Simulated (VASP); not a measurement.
# H2C19 in VASP: relaxation of the atoms with PBEsol

Aim: the relaxation of the atoms of H2C19 with PBEsol.

All numbers are computed with VASP 6.6.1; they aren't measurements. Logs are shortened: lines on timing, memory, paths and dates and some standing lists are left out, and cuts for length are marked.

## Step 1: The cell of the first run

The cell holds a slab with vacuum, 21 atoms: a = 7.398 Å, b = 7.398 Å, c = 13.000 Å, α = 90.00°, β = 90.00°, γ = 120.00°.

## Step 2: Relaxation of the atoms, PBEsol

INCAR

```
SYSTEM = H2C19
PREC = Accurate ; ENCUT = 520
EDIFF = 1E-6 ; ISMEAR = -1
SIGMA = 0.05 ; LREAL = Auto
LASPH = .True. ; NELM = 100
ALGO = Normal ; ISIF = 2
LWAVE = .False. ; LCHARG = .False.
GGA = PS ; IBRION = 2
NSW = 45 ; EDIFFG = -0.08
```

KPOINTS

```
Automatic mesh
0
Gamma
  2 2 1
  0 0 0
```

POSCAR

```
H2C19
1.0
    7.3980000000      0.0000000000      0.0000000000
   -3.6990000000      6.4068560000      0.0000000000
    0.0000000000      0.0000000000     13.0000000000
C H
19 2
Direct
    0.0000000000      0.0000000000      0.0769231000
    0.2222222000      0.1111111000      0.0769231000
    0.0000000000      0.3333333000      0.0769231000
    0.2222222000      0.4444444000      0.0769231000
    0.0000000000      0.6666667000      0.0769231000
    0.2222222000      0.7777778000      0.0769231000
    0.3333333000      0.0000000000      0.0769231000
    0.5555556000      0.1111111000      0.0769231000
    0.3333333000      0.3333333000      0.0769231000
    0.5555556000      0.4444444000      0.0769231000
    0.3333333000      0.6666667000      0.0769231000
    0.5555556000      0.7777778000      0.0769231000
    0.6666667000      0.0000000000      0.0769231000
    0.8888889000      0.1111111000      0.0769231000
    0.6666667000      0.3333333000      0.0769231000
    0.8888889000      0.4444444000      0.0769231000
    0.6666667000      0.6666667000      0.0769231000
    0.8888889000      0.7777778000      0.0769231000
    0.1902579000      0.0505760000      0.1915385000
    0.3303015000      0.1301196000      0.2376923000
    0.0502143000     -0.0289675000      0.2376923000
```

Potentials or basis: VASP PAW PBE potentials, release 64 (C, H).

On the command line:

```
> cat potpaw_PBE.64/C/POTCAR potpaw_PBE.64/H/POTCAR > POTCAR
> mpirun -np 1 vasp_std > vasp.out
```

OUTCAR:

```text
SYSTEM = H2C19
   PREC = Accurate
   ENCUT = 520
   EDIFF = 1E-6
   ISMEAR = -1
   LREAL = Auto
   LASPH = .True.
   NELM = 100
   ISIF = 2
   GGA = PS
   IBRION = 2
   NSW = 45
   EDIFFG = -0.08

 ion  position               nearest neighbor table
   1  0.000  0.000  0.077-   2 1.42  14 1.42  18 1.42  19 1.95
   2  0.222  0.111  0.077-   1 1.42   7 1.42   9 1.42  19 1.54
   3  0.000  0.333  0.077-   4 1.42  16 1.42  14 1.42
   4  0.222  0.444  0.077-   3 1.42   9 1.42  11 1.42
   5  0.000  0.667  0.077-   6 1.42  18 1.42  16 1.42
   6  0.222  0.778  0.077-   5 1.42  11 1.42   7 1.42
   7  0.333  0.000  0.077-   2 1.42   6 1.42   8 1.42  19 1.97
   8  0.556  0.111  0.077-  13 1.42  15 1.42   7 1.42
   9  0.333  0.333  0.077-   4 1.42   2 1.42  10 1.42
  10  0.556  0.444  0.077-  15 1.42   9 1.42  17 1.42
  11  0.333  0.667  0.077-   6 1.42  12 1.42   4 1.42
  12  0.556  0.778  0.077-  17 1.42  13 1.42  11 1.42
  13  0.667  0.000  0.077-  14 1.42   8 1.42  12 1.42
  14  0.889  0.111  0.077-  13 1.42   1 1.42   3 1.42
  15  0.667  0.333  0.077-  16 1.42  10 1.42   8 1.42
  16  0.889  0.444  0.077-  15 1.42   3 1.42   5 1.42
  17  0.667  0.667  0.077-  18 1.42  12 1.42  10 1.42
  18  0.889  0.778  0.077-  17 1.42   5 1.42   1 1.42
  19  0.190  0.051  0.192-  21 1.08  20 1.08   2 1.54   1 1.95   7 1.97
  20  0.330  0.130  0.238-  19 1.08
  21  0.050  0.971  0.238-  19 1.08

  LATTYP: Found a hexagonal cell.
 ALAT       =     7.3980000000
 C/A-ratio  =     1.7572316842

  Lattice vectors:

 A1 = (   7.3980000000,   0.0000000000,   0.0000000000)
 A2 = (  -3.6990000000,   6.4068560000,   0.0000000000)
 A3 = (   0.0000000000,   0.0000000000,  13.0000000000)

Analysis of symmetry for initial positions (statically):
=====================================================================
 Subroutine PRICEL returns:
 Original cell was already a primitive cell.

 Routine SETGRP: Setting up the symmetry group for a
 hexagonal supercell.

 Subroutine GETGRP returns: Found  1 space group operations
 (whereof  1 operations were pure point group operations)
 out of a pool of 24 trial point group operations.

The static configuration has the point symmetry C_1 .

Analysis of symmetry for dynamics (positions and initial velocities):
=====================================================================
 Subroutine PRICEL returns:
 Original cell was already a primitive cell.

 Routine SETGRP: Setting up the symmetry group for a
 hexagonal supercell.

 Subroutine GETGRP returns: Found  1 space group operations
 (whereof  1 operations were pure point group operations)
 out of a pool of 24 trial point group operations.

The dynamic configuration has the point symmetry C_1 .

 Subroutine INISYM returns: Found  1 space group operations
 (whereof  1 operations are pure point group operations),
 and found     1 'primitive' translations

----------------------------------------------------------------------------------------

                                     Primitive cell

  volume of cell :     616.1730

  direct lattice vectors                    reciprocal lattice vectors
     7.398000000  0.000000000  0.000000000     0.135171668  0.078041398  0.000000000
    -3.699000000  6.406856000  0.000000000     0.000000000  0.156082796  0.000000000
     0.000000000  0.000000000 13.000000000     0.000000000  0.000000000  0.076923077

  length of vectors
     7.398000000  7.398000054 13.000000000     0.156082797  0.156082796  0.076923077

  position of ions in fractional coordinates (direct lattice)
     0.000000000  0.000000000  0.076923100
     0.222222200  0.111111100  0.076923100
     1.000000000  0.333333300  0.076923100
     0.222222200  0.444444400  0.076923100
     1.000000000  0.666666700  0.076923100
     0.222222200  0.777777800  0.076923100
[... 13 lines left out ...]
     0.330301500  0.130119600  0.237692300
     0.050214300  0.971032500  0.237692300

  ion indices of the primitive-cell ions
   primitive index   ion index
                 1           1
                 2           2
                 3           3
                 4           4
                 5           5
                 6           6
[... 13 lines left out ...]
                20          20
                21          21

----------------------------------------------------------------------------------------

 KPOINTS: Automatic mesh

Automatic generation of k-mesh.
 Grid dimensions read from file:
 generate k-points for:    2    2    1

 Generating k-lattice:

  Cartesian coordinates                     Fractional coordinates (reciprocal lattice)
     0.067585834  0.039020699  0.000000000     0.500000000 -0.000000000  0.000000000
     0.000000000  0.078041398  0.000000000     0.000000000  0.500000000  0.000000000
     0.000000000  0.000000000  0.076923077     0.000000000  0.000000000  1.000000000

  Length of vectors
     0.078041399  0.078041398  0.076923077

  Shift w.r.t. Gamma in fractional coordinates (k-lattice)
     0.000000000  0.000000000  0.000000000

 Subroutine IBZKPT returns following result:
 ===========================================

 Found      4 irreducible k-points:

 Following reciprocal coordinates:
            Coordinates               Weight
  0.000000  0.000000  0.000000      1.000000
  0.500000  0.000000  0.000000      1.000000
  0.000000  0.500000  0.000000      1.000000
  0.500000  0.500000  0.000000      1.000000
   k-points           NKPTS =      4   k-points in BZ     NKDIM =      4   number of bands    NBANDS=     50
   number of dos      NEDOS =    301   number of ions     NIONS =     21
   total plane-waves  NPLWV = 307328
   dimension x,y,z NGX =    56 NGY =   56 NGZ =   98
   dimension x,y,z NGXF=   112 NGYF=  112 NGZF=  196
   ions per type =              19   2
   NGX,Y,Z   is equivalent  to a cutoff of  12.58, 12.58, 12.53 a.u.
   NGXF,Y,Z  is equivalent  to a cutoff of  25.17, 25.17, 25.06 a.u.
 SYSTEM =  H2C19
   PREC   = accura    normal or accurate (medium, high low for compatibility)
   ISTART =      0    job   : 0-new  1-cont  2-samecut
   ICHARG =      2    charge: 1-file 2-atom 10-const
   ISPIN  =      1    spin polarized calculation?
   LNONCOLLINEAR =      F non collinear calculations
   LSORBIT =      F    spin-orbit coupling
   LASPH  =      T    aspherical Exc in radial PAW
   ENCUT  =  520.0 eV  38.22 Ry    6.18 a.u.  13.76 13.76 24.17*2*pi/ulx,y,z
   NELM   =    100;   NELMIN=  2; NELMDL= -5     # of ELM steps
   EDIFF  = 0.1E-05   stopping-criterion for ELM
   LREAL  =      T    real-space projection
   EDIFFG = -.8E-01   stopping-criterion for IOM
   NSW    =     45    number of steps for IOM
   IBRION =      2    ionic relax: 0-MD 1-quasi-New 2-CG
   NFREE  =      1    steps in history (QN), initial steepest desc. (CG)
   ISIF   =      2    stress and relaxation
   ISYM   =      2    0-nonsym 1-usesym 2-fastsym
   POTIM  = 0.5000    time-step for ionic-motion
   TEBEG  =    0.0;   TEEND  =   0.0 temperature during run
   PSTRESS=    0.0 pullay stress
   NELECT =      78.0000    total number of electrons
   NUPDOWN=      -1.0000    fix difference up-down
   EMIN   =  10.00;   EMAX   =-10.00  energy-range for DOS
   EFERMI =   0.00;   METHOD = LEGACY
   ISMEAR =    -1;   SIGMA  =   0.05  broadening in eV -4-tet -1-fermi 0-gaus
   EFERMI_NEDOS =   21; number of points for ismear=-14 and -15
   IALGO  =     38    algorithm
   IMIX   =      4    mixing-type and parameters
     AMIX     =   0.40;   BMIX     =  1.00
     AMIX_MAG =   1.60;   BMIX_MAG =  1.00
  volume/ion in A,a.u.               =      29.34       198.01
  Fermi-wavevector in a.u.,A,eV,Ry     =   0.822001  1.553356  9.193253  0.675685
  Thomas-Fermi vector in A             =   1.933259
   LORBIT       =      0    0 simple, 1 ext, 2 COOP (PROOUT), +10 PAW based schemes
   GGA     = PS    functional components
   LHFCALC =     F    Hartree Fock is set to
   AEXX    =    0.0000 exact exchange contribution
   IVDW    =     0    specifies the selected vdW correction
   LEPSILON=     F    determine dielectric tensor
   LRPA    =     F    only Hartree local field effects (RPA)
 conjugate gradient relaxation of ions
 non-spin polarized calculation
  energy-cutoff  :      520.00
  volume of cell :      616.17
 maximum number of plane-waves:     16651
 NGX is ok and might be reduce to    56

--------------------------------------- Ionic step        1  -------------------------------------------

 number of electron      78.0000000 magnetization

 Free energy of the ion-electron system (eV)
  ---------------------------------------------------
  ext. energy  EPLUGINS =         0.00000000
  ---------------------------------------------------
  free energy    TOTEN  =      -185.01009739 eV

  energy without entropy =     -184.95760040  energy(sigma->0) =     -184.98384889

------------------------ aborting loop because EDIFF is reached ----------------------------------------

  FORCE on cell =-STRESS in cart. coord.  units (eV):
  Direction    XX          YY          ZZ          XY          YZ          ZX
  --------------------------------------------------------------------------------------
  -------------------------------------------------------------------------------------
  Total        1.2971961      4.7962980      3.3785979      0.4827935      1.9207400      3.2617362
  in kB        3.3729784     12.4713680      8.7850543      1.2553631      4.9943219      8.4811896
  external PRESSURE =       8.2098002 kB  Pullay stress =       0.0000000 kB
[... 146 lines left out ...]
  FREE ENERGIE OF THE ION-ELECTRON SYSTEM (eV)
  ---------------------------------------------------
  free  energy   TOTEN  =      -185.4496179078 eV

  energy  without entropy=     -185.4032791774  energy(sigma->0) =     -185.42644854

[... ionic steps 4 to 42 ...]

--------------------------------------- Ionic step       43  -------------------------------------------

 number of electron      78.0000000 magnetization

------------------------ aborting loop because EDIFF is reached ----------------------------------------
[... 105 lines left out ...]
--------------------------------------- Ionic step       45  -------------------------------------------

 number of electron      78.0000000 magnetization

 Free energy of the ion-electron system (eV)
  ---------------------------------------------------
  ext. energy  EPLUGINS =         0.00000000
  ---------------------------------------------------
  free energy    TOTEN  =      -187.76146376 eV

  energy without entropy =     -187.73992679  energy(sigma->0) =     -187.75069528

 E-fermi :  -1.6314     XC(G=0):  -3.5983

 val. band max:       -1.7163458644   @ k =   0.0000   0.0000   0.0000
 cond. band min:      -1.5464989637   @ k =   0.0000   0.0000   0.0000
 fundamental gap:      0.1698469008
 Fermi energy:        -1.6314218138

 k-point     1 :       0.0000    0.0000    0.0000
  band No.  band energies     occupation
      1     -21.5094      2.00000
      2     -19.8528      2.00000
      3     -18.6787      2.00000
      4     -18.6380      2.00000
      5     -18.5914      2.00000
      6     -18.5184      2.00000
[... 42 lines left out ...]
     49       3.2393      0.00000
     50       4.0234      0.00000

 k-point     2 :       0.5000    0.0000    0.0000
  band No.  band energies     occupation
      1     -21.1952      2.00000
      2     -20.4851      2.00000
      3     -19.6552      2.00000
      4     -19.1859      2.00000
      5     -17.7722      2.00000
      6     -16.7345      2.00000
[... 42 lines left out ...]
     49       3.7905      0.00000
     50       3.9245      0.00000

 k-point     3 :       0.0000    0.5000    0.0000
  band No.  band energies     occupation
      1     -21.1944      2.00000
      2     -20.4864      2.00000
      3     -19.6565      2.00000
      4     -19.1845      2.00000
      5     -17.7717      2.00000
      6     -16.7362      2.00000
[... 42 lines left out ...]
     49       3.8018      0.00000
     50       3.9195      0.00000

 k-point     4 :       0.5000    0.5000    0.0000
  band No.  band energies     occupation
      1     -21.1801      2.00000
      2     -20.5318      2.00000
      3     -19.5619      2.00000
      4     -19.2736      2.00000
      5     -17.6556      2.00000
      6     -16.8630      2.00000
[... 90 lines left out ...]
  FREE ENERGIE OF THE ION-ELECTRON SYSTEM (eV)
  ---------------------------------------------------
  free  energy   TOTEN  =      -187.7614637617 eV

  energy  without entropy=     -187.7399267938  energy(sigma->0) =     -187.75069528

 reached required accuracy - stopping structural energy minimisation
```

Wall time 60 min (1 thread of Oxide Virtual Turin-like, shared host); peak memory 0.68 GiB.

What came out:

- Free energy: -187.7615 eV
- Energy gained by relaxing: 131.0 meV/atom
- Ionic steps: 45
- Largest force after relaxing: 0.080 eV/Å
- Band gap on the k mesh: 0.17 eV

Forces on the atoms (eV/Å):
```
C   -0.010  0.047  0.000
C   -0.009  0.034 -0.003
C   -0.015  0.018 -0.023
C   -0.030  0.000  0.034
C   -0.001 -0.052 -0.037
C    0.012 -0.002 -0.008
C    0.009  0.025 -0.027
C   -0.019  0.002  0.044
C   -0.042 -0.019 -0.041
C   -0.014  0.037  0.007
C    0.006  0.011 -0.032
C    0.010 -0.007  0.016
C    0.019 -0.039 -0.015
C    0.013  0.000  0.045
C    0.013 -0.026 -0.018
C   -0.043 -0.017  0.027
C    0.025 -0.006 -0.025
C   -0.059  0.034  0.040
C    0.065 -0.028 -0.036
H    0.067 -0.021  0.017
H    0.002  0.008  0.035
```

Step by step:
| step | energy change (eV) | largest force (eV/Å) | pressure (GPa) |
| --- | --- | --- | --- |
| 1 | 0.0000 | 3.4965 | 0.82 |
| 3 | -0.4395 | 2.8595 | 0.87 |
| 5 | -0.8821 | 1.6919 | 0.62 |
| 7 | -1.2581 | 1.6341 | 0.28 |
| 9 | -1.6517 | 1.9542 | -0.10 |
| 11 | -2.0212 | 2.0031 | -0.09 |
| 13 | -2.2604 | 1.3171 | -0.01 |
| 15 | -2.3926 | 1.0029 | 0.14 |
| 17 | -2.5146 | 0.9328 | 0.31 |
| 19 | -2.5762 | 0.6012 | 0.34 |
| 21 | -2.6173 | 0.5633 | 0.29 |
| 23 | -2.6608 | 0.4727 | 0.20 |
| 25 | -2.6859 | 0.4258 | 0.16 |
| 27 | -2.7000 | 0.4529 | 0.18 |
| 29 | -2.7117 | 0.2409 | 0.24 |
| 31 | -2.7209 | 0.2896 | 0.28 |
| 33 | -2.7301 | 0.2436 | 0.30 |
| 35 | -2.7346 | 0.2174 | 0.30 |
| 37 | -2.7388 | 0.2097 | 0.29 |
| 39 | -2.7418 | 0.1855 | 0.28 |
| 41 | -2.7459 | 0.1459 | 0.27 |
| 43 | -2.7497 | 0.1076 | 0.28 |
| 45 | -2.7514 | 0.0798 | 0.29 |

Final structure:
```cif
data_structure
_symmetry_space_group_name_H-M 'P 1'
_symmetry_Int_Tables_number 1
_cell_length_a 7.3980
_cell_length_b 7.3980
_cell_length_c 13.0000
_cell_angle_alpha 90.000
_cell_angle_beta 90.000
_cell_angle_gamma 120.000
_cell_volume 616.17
loop_
_atom_site_label
_atom_site_type_symbol
_atom_site_fract_x
_atom_site_fract_y
_atom_site_fract_z
_atom_site_occupancy
C1 C 0.98258 0.99601 0.07531 1
C2 C 0.20491 0.11456 0.10122 1
C3 C 0.98827 0.33262 0.06852 1
C4 C 0.21149 0.44457 0.06808 1
C5 C 0.99059 0.66586 0.07416 1
C6 C 0.20809 0.77178 0.07810 1
C7 C 0.32630 0.99472 0.10356 1
C8 C 0.54916 0.11304 0.07774 1
C9 C 0.32440 0.33761 0.07653 1
C10 C 0.54196 0.44351 0.07398 1
C11 C 0.32102 0.66486 0.06926 1
C12 C 0.54415 0.77668 0.06941 1
C13 C 0.65577 0.99995 0.06854 1
C14 C 0.87601 0.10946 0.06721 1
C15 C 0.65541 0.33068 0.07415 1
C16 C 0.87858 0.44277 0.06935 1
C17 C 0.65387 0.66657 0.06953 1
C18 C 0.87698 0.77848 0.07309 1
C19 C 0.26221 0.05555 0.20236 1
H1 H 0.38448 0.18403 0.24659 1
H2 H 0.13457 0.92843 0.24484 1
```

Caveat: the k points lie up to 0.49 Å⁻¹ apart; there is no dipole correction, which matters where the two faces differ; the PAW data sets were made with another functional, which shifts forces and pressure a little; the relaxation stopped at a loose force limit of 0.08 eV/Å, so its end isn't a converged minimum.
